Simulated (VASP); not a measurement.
# Te2Pt (r.ap) in VASP: single point with PBE

Aim: the single point of Te2Pt (r.ap) with PBE.

Program: VASP 6.6.1. These are calculated values, not measurements. Logs are shortened: lines on timing, memory, paths and dates and some standing lists are left out, and cuts for length are marked.

## Step 1: The cell of the first run

The cell holds a slab with vacuum, 3 atoms: a = 3.992 Å, b = 3.992 Å, c = 21.660 Å, α = 90.00°, β = 90.00°, γ = 120.00°.

## Step 2: Single point, PBE

File INCAR:

```
ALGO     = Normal         # electronic algorithm
DIPOL    = 0.5 0.5 0.416
EDIFF    = 1E-6           # SCF threshold, eV
ENCUT    = 400            # plane-wave cutoff, eV
GGA      = PE             # functional
GGA_COMPAT= F            
IDIPOL   = 3            
ISIF     = 2              # what is computed and relaxed
ISMEAR   = 0              # smearing method
LASPH    = T              # aspherical terms in the spheres
LCHARG   = F              # write CHGCAR
LDIPOL   = T            
LREAL    = F              # projectors in reciprocal space
LWAVE    = F              # write WAVECAR
NBANDS   = 18             # bands
NELM     = 120            # most SCF steps
NELMDL   = -8           
PREC     = Accurate       # precision mode
SIGMA    = 0.04           # smearing width, eV
```

File KPOINTS:

```
k-points
0
Gamma
  12 12 1
```

File POSCAR:

```
Te2Pt
1.0
    3.9924172082      0.0000000000      0.0000000000
   -1.9962086041      3.4575347248      0.0000000000
    0.0000000000      0.0000000000     21.6600000000
Te Pt
2 1
Direct
    0.3333333333      0.6666666667      0.3514897638
    0.6666666667      0.3333333333      0.4800582129
    0.0000000000      0.0000000000      0.4158438581
```

Potentials or basis: VASP PAW PBE potentials, release 64 (Te, Pt).

Launch:

```
$ cat potpaw_PBE.64/Te/POTCAR potpaw_PBE.64/Pt/POTCAR > POTCAR
$ mpirun -np 1 vasp_std > vasp.out
```

OUTCAR:

```text
EDIFF = 1E-6
   ENCUT = 400
   GGA = PE
   ISIF = 2
   ISMEAR = 0
   LASPH = T
   LREAL = F
   NELM = 120
   NELMDL = -8
   PREC = Accurate

 ion  position               nearest neighbor table
   1  0.333  0.667  0.351-   3 2.69   3 2.69   3 2.69   2 3.61   2 3.61   2 3.61
   2  0.667  0.333  0.480-   3 2.69   3 2.69   3 2.69   1 3.61   1 3.61   1 3.61
   3  0.000  0.000  0.416-   2 2.69   2 2.69   2 2.69   1 2.69   1 2.69   1 2.69

  LATTYP: Found a hexagonal cell.
 ALAT       =     3.9924172082
 C/A-ratio  =     5.4252847011

  Lattice vectors:

 A1 = (   3.9924172082,   0.0000000000,   0.0000000000)
 A2 = (  -1.9962086041,   3.4575347248,   0.0000000000)
 A3 = (   0.0000000000,   0.0000000000,  21.6600000000)

Analysis of symmetry for initial positions (statically):
=====================================================================
 Subroutine PRICEL returns:
 Original cell was already a primitive cell.

 Routine SETGRP: Setting up the symmetry group for a
 hexagonal supercell.

 Subroutine GETGRP returns: Found  6 space group operations
 (whereof  6 operations were pure point group operations)
 out of a pool of 24 trial point group operations.

The static configuration has the point symmetry C_3v.

Analysis of symmetry for dynamics (positions and initial velocities):
=====================================================================
 Subroutine PRICEL returns:
 Original cell was already a primitive cell.

 Routine SETGRP: Setting up the symmetry group for a
 hexagonal supercell.

 Subroutine GETGRP returns: Found  6 space group operations
 (whereof  6 operations were pure point group operations)
 out of a pool of 24 trial point group operations.

The dynamic configuration has the point symmetry C_3v.

 Subroutine INISYM returns: Found  6 space group operations
 (whereof  6 operations are pure point group operations),
 and found     1 'primitive' translations

----------------------------------------------------------------------------------------

                                     Primitive cell

  volume of cell :     298.9929

  direct lattice vectors                    reciprocal lattice vectors
     3.992417208  0.000000000  0.000000000     0.250474825  0.144611707  0.000000000
    -1.996208604  3.457534725  0.000000000     0.000000000  0.289223415  0.000000000
     0.000000000  0.000000000 21.660000000     0.000000000  0.000000000  0.046168052

  length of vectors
     3.992417208  3.992417208 21.660000000     0.289223415  0.289223415  0.046168052

  position of ions in fractional coordinates (direct lattice)
     0.333333333  0.666666667  0.351489764
     0.666666667  0.333333333  0.480058213
     0.000000000  0.000000000  0.415843858

  ion indices of the primitive-cell ions
   primitive index   ion index
                 1           1
                 2           2
                 3           3

----------------------------------------------------------------------------------------

 KPOINTS: k-points

Automatic generation of k-mesh.
 Grid dimensions read from file:
 generate k-points for:   12   12    1

 Generating k-lattice:

  Cartesian coordinates                     Fractional coordinates (reciprocal lattice)
     0.020872902  0.012050976  0.000000000     0.083333333  0.000000000  0.000000000
     0.000000000  0.024101951  0.000000000     0.000000000  0.083333333  0.000000000
     0.000000000  0.000000000  0.046168052     0.000000000  0.000000000  1.000000000

  Length of vectors
     0.024101951  0.024101951  0.046168052

  Shift w.r.t. Gamma in fractional coordinates (k-lattice)
     0.000000000  0.000000000  0.000000000

 Subroutine IBZKPT returns following result:
 ===========================================

 Found     19 irreducible k-points:

 Following reciprocal coordinates:
            Coordinates               Weight
  0.000000  0.000000  0.000000      1.000000
  0.083333 -0.000000  0.000000      6.000000
  0.166667  0.000000  0.000000      6.000000
  0.250000  0.000000  0.000000      6.000000
  0.333333  0.000000  0.000000      6.000000
  0.416667 -0.000000  0.000000      6.000000
[... 11 lines left out ...]
  0.333333  0.250000  0.000000     12.000000
  0.333333  0.333333  0.000000      2.000000
   k-points           NKPTS =     19   k-points in BZ     NKDIM =     19   number of bands    NBANDS=     18
   number of dos      NEDOS =    301   number of ions     NIONS =      3
   total plane-waves  NPLWV = 112896
   dimension x,y,z NGX =    28 NGY =   28 NGZ =  144
   dimension x,y,z NGXF=    56 NGYF=   56 NGZF=  288
   ions per type =               2   1
   NGX,Y,Z   is equivalent  to a cutoff of  11.66, 11.66, 11.05 a.u.
   NGXF,Y,Z  is equivalent  to a cutoff of  23.32, 23.32, 22.10 a.u.
 SYSTEM =  unknown system
   PREC   = accura    normal or accurate (medium, high low for compatibility)
   ISTART =      0    job   : 0-new  1-cont  2-samecut
   ICHARG =      2    charge: 1-file 2-atom 10-const
   ISPIN  =      1    spin polarized calculation?
   LNONCOLLINEAR =      F non collinear calculations
   LSORBIT =      F    spin-orbit coupling
   LASPH  =      T    aspherical Exc in radial PAW
   ENCUT  =  400.0 eV  29.40 Ry    5.42 a.u.   6.51  6.51 35.32*2*pi/ulx,y,z
   NELM   =    120;   NELMIN=  2; NELMDL= -8     # of ELM steps
   EDIFF  = 0.1E-05   stopping-criterion for ELM
   LREAL  =      F    real-space projection
   EDIFFG = 0.1E-04   stopping-criterion for IOM
   NSW    =      0    number of steps for IOM
   IBRION =     -1    ionic relax: 0-MD 1-quasi-New 2-CG
   NFREE  =      0    steps in history (QN), initial steepest desc. (CG)
   ISIF   =      2    stress and relaxation
   ISYM   =      2    0-nonsym 1-usesym 2-fastsym
   POTIM  = 0.5000    time-step for ionic-motion
   TEBEG  =    0.0;   TEEND  =   0.0 temperature during run
   PSTRESS=    0.0 pullay stress
   NELECT =      22.0000    total number of electrons
   NUPDOWN=      -1.0000    fix difference up-down
   EMIN   =  10.00;   EMAX   =-10.00  energy-range for DOS
   EFERMI =   0.00;   METHOD = LEGACY
   ISMEAR =     0;   SIGMA  =   0.04  broadening in eV -4-tet -1-fermi 0-gaus
   EFERMI_NEDOS =   21; number of points for ismear=-14 and -15
   IALGO  =     38    algorithm
   IMIX   =      4    mixing-type and parameters
     AMIX     =   0.40;   BMIX     =  1.00
     AMIX_MAG =   1.60;   BMIX_MAG =  1.00
  volume/ion in A,a.u.               =      99.66       672.57
  Fermi-wavevector in a.u.,A,eV,Ry     =   0.686007  1.296366  6.402984  0.470606
  Thomas-Fermi vector in A             =   1.766112
   LORBIT       =      0    0 simple, 1 ext, 2 COOP (PROOUT), +10 PAW based schemes
   GGA     = PE    functional components
   LHFCALC =     F    Hartree Fock is set to
   AEXX    =    0.0000 exact exchange contribution
   IVDW    =     0    specifies the selected vdW correction
   LEPSILON=     F    determine dielectric tensor
   LRPA    =     F    only Hartree local field effects (RPA)
 non-spin polarized calculation
 Gauss-broadening in eV      SIGMA  =   0.04
  energy-cutoff  :      400.00
  volume of cell :      298.99
 maximum number of plane-waves:      5507
 NGX is ok and might be reduce to    28
   NGX = 13   NGY = 13   NGZ = 71

 dipolmoment           0.000000      0.000000     -0.000255 electrons x Angstroem

 number of electron      22.0000001 magnetization

 dipolmoment           0.000000      0.000000      0.000094 electrons x Angstroem

 Free energy of the ion-electron system (eV)
  ---------------------------------------------------
  ext. energy  EPLUGINS =         0.00000000
  ---------------------------------------------------
  free energy    TOTEN  =       -13.48274818 eV

  energy without entropy =      -13.48274818  energy(sigma->0) =      -13.48274818

 E-fermi :  -1.3645     XC(G=0):  -3.2598

 val. band max:       -1.5456786345   @ k =   0.0000   0.0000   0.0000
 cond. band min:      -0.8086783131   @ k =   0.2500   0.2500   0.0000
 fundamental gap:      0.7370003214
 Fermi energy:        -1.3644549034

 k-point     1 :       0.0000    0.0000    0.0000
  band No.  band energies     occupation
      1     -14.4626      2.00000
      2     -12.4626      2.00000
      3      -6.6959      2.00000
      4      -6.6741      2.00000
      5      -6.6741      2.00000
      6      -4.9274      2.00000
[... 10 lines left out ...]
     17       3.2899      0.00000
     18       4.1328      0.00000

 k-point     2 :       0.0833   -0.0000    0.0000
  band No.  band energies     occupation
      1     -14.3867      2.00000
      2     -12.4595      2.00000
      3      -6.6959      2.00000
      4      -6.6368      2.00000
      5      -6.6298      2.00000
      6      -4.9916      2.00000
[... 10 lines left out ...]
     17       3.4193      0.00000
     18       4.0488      0.00000

 k-point     3 :       0.1667    0.0000    0.0000
  band No.  band energies     occupation
      1     -14.1661      2.00000
      2     -12.4538      2.00000
      3      -6.7329      2.00000
      4      -6.5368      2.00000
      5      -6.4449      2.00000
      6      -5.2343      2.00000
[... 10 lines left out ...]
     17       3.7672      0.00000
     18       4.2734      0.00000

 k-point     4 :       0.2500    0.0000    0.0000
  band No.  band energies     occupation
      1     -13.8243      2.00000
      2     -12.4546      2.00000
      3      -6.7587      2.00000
      4      -6.4132      2.00000
      5      -6.2310      2.00000
      6      -5.6768      2.00000
[... 270 lines left out ...]
      4      -6.5462      2.00000
      5      -6.1771      2.00000
      6      -5.4453      2.00000
[... 10 lines left out ...]
     17       5.6242      0.00000
     18       5.6555      0.00000

 k-point    18 :       0.3333    0.2500    0.0000
  band No.  band energies     occupation
      1     -12.6627      2.00000
      2     -12.5392      2.00000
      3      -7.3117      2.00000
      4      -6.5466      2.00000
      5      -6.2920      2.00000
      6      -5.3187      2.00000
[... 10 lines left out ...]
     17       5.5652      0.00000
     18       5.8955      0.00000

 k-point    19 :       0.3333    0.3333    0.0000
  band No.  band energies     occupation
      1     -12.5629      2.00000
      2     -12.5584      2.00000
      3      -7.2046      2.00000
      4      -6.5740      2.00000
      5      -6.5718      2.00000
      6      -5.2650      2.00000
[... 10 lines left out ...]
     17       5.6256      0.00000
     18       5.9005      0.00000

------------------------ aborting loop because EDIFF is reached ----------------------------------------

 vacuum level on the upper side and lower side of the slab       (xc-potential included)        -0.007        -0.008

  FORCE on cell =-STRESS in cart. coord.  units (eV):
  Direction    XX          YY          ZZ          XY          YZ          ZX
  --------------------------------------------------------------------------------------
  -------------------------------------------------------------------------------------
  Total        0.7547181      0.7547181      0.3410425      0.0000000      0.0000000      0.0000000
  in kB        4.0442169      4.0442169      1.8275031      0.0000000      0.0000000      0.0000000
  external PRESSURE =       3.3053123 kB  Pullay stress =       0.0000000 kB

 VOLUME and BASIS-vectors are now :
 -----------------------------------------------------------------------------
  energy-cutoff  :      400.00
  volume of cell :      298.99
      direct lattice vectors                 reciprocal lattice vectors
     3.992417208  0.000000000  0.000000000     0.250474825  0.144611707  0.000000000
    -1.996208604  3.457534725  0.000000000     0.000000000  0.289223415  0.000000000
     0.000000000  0.000000000 21.660000000     0.000000000  0.000000000  0.046168052

 POSITION                                       TOTAL-FORCE (eV/Angst)
 -----------------------------------------------------------------------------------
     -0.00000      2.30502      7.61327         0.000000     -0.000000     -0.119333
      1.99621      1.15251     10.39806        -0.000000      0.000000      0.138681
      0.00000      0.00000      9.00718         0.000000      0.000000     -0.019347
 -----------------------------------------------------------------------------------
    total drift:                               -0.000000     -0.000000     -0.000025

  FREE ENERGIE OF THE ION-ELECTRON SYSTEM (eV)
  ---------------------------------------------------
  free  energy   TOTEN  =       -13.4827481819 eV

  energy  without entropy=      -13.4827481819  energy(sigma->0) =      -13.48274818

 vacuum level on the upper side and lower side of the slab         3.178         3.177
```

Wall time 2.3 min (1 thread of Intel Xeon Platinum 8375C at 2.90GHz (Ice Lake), shared host); peak memory 0.35 GiB.

What came out:

* Free energy: -13.4827 eV
* Largest force: 0.139 eV/Å
* Band gap on the k mesh: 0.74 eV, indirect (least direct gap 1.23 eV)

Forces on the atoms (eV/Å):
```
Te   0.000  0.000 -0.119
Te   0.000  0.000  0.139
Pt   0.000  0.000 -0.019
```

Caveat: spin-orbit coupling is left out, which moves the levels of the heavy elements.
